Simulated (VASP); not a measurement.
Wanted: the native input for a VASP 6.6.1 run.

- Task: single point
- Functional: PBE
- Potentials or basis: VASP PAW PBE potentials, release 64 (K_sv, Rb_sv)
- Cutoff: 500 eV
- k mesh: 5 × 5 × 5
- Occupations: gaussian, width 0.2 eV
- Spin: no spin polarisation
- Dipole correction: no
- Further INCAR settings: ALGO = Normal; EDIFF = 1e-06; NBANDS = 16

The structure of KRb lies in POSCAR:

```
KRb
1.0
    5.3032641666      0.0000000000      0.0000000000
    0.0000000000      5.3032641666      0.0000000000
    0.0000000000      0.0000000000      5.3032641666
K Rb
1 1
Direct
    0.5000000000      0.5000000000      0.5000000000
    0.0000000000      0.0000000000      0.0000000000
```

The cell was generated, and may not be a known phase.

These files were run (other wordings do the same):

INCAR

```
PREC = Accurate ; ENCUT = 500
EDIFF = 1E-6 ; ISMEAR = 0
SIGMA = 0.2 ; LREAL = F
LASPH = T ; NELM = 120
ALGO = Normal ; ISIF = 2
LWAVE = F ; LCHARG = T
GGA = PE ; LELF = T
LVHAR = T ; NBANDS = 16
GGA_COMPAT = F
```

KPOINTS

```
regular mesh
0
Gamma
  5 5 5
```

Potentials or basis: VASP PAW PBE potentials, release 64 (K_sv, Rb_sv).

Command:

```bash
$ cat potpaw_PBE.64/K_sv/POTCAR potpaw_PBE.64/Rb_sv/POTCAR > POTCAR
$ mpirun -np 1 vasp_std > vasp.out
```

It gave:

```json
{"Pressure": "0.4 GPa", "Band gap on the k mesh": "zero (bands 9 and 10 overlap by 0.57 eV)"}
```

Run time: 25 s on 1 thread of Intel Xeon 8481C, on a shared host, peak memory 0.24 GiB.
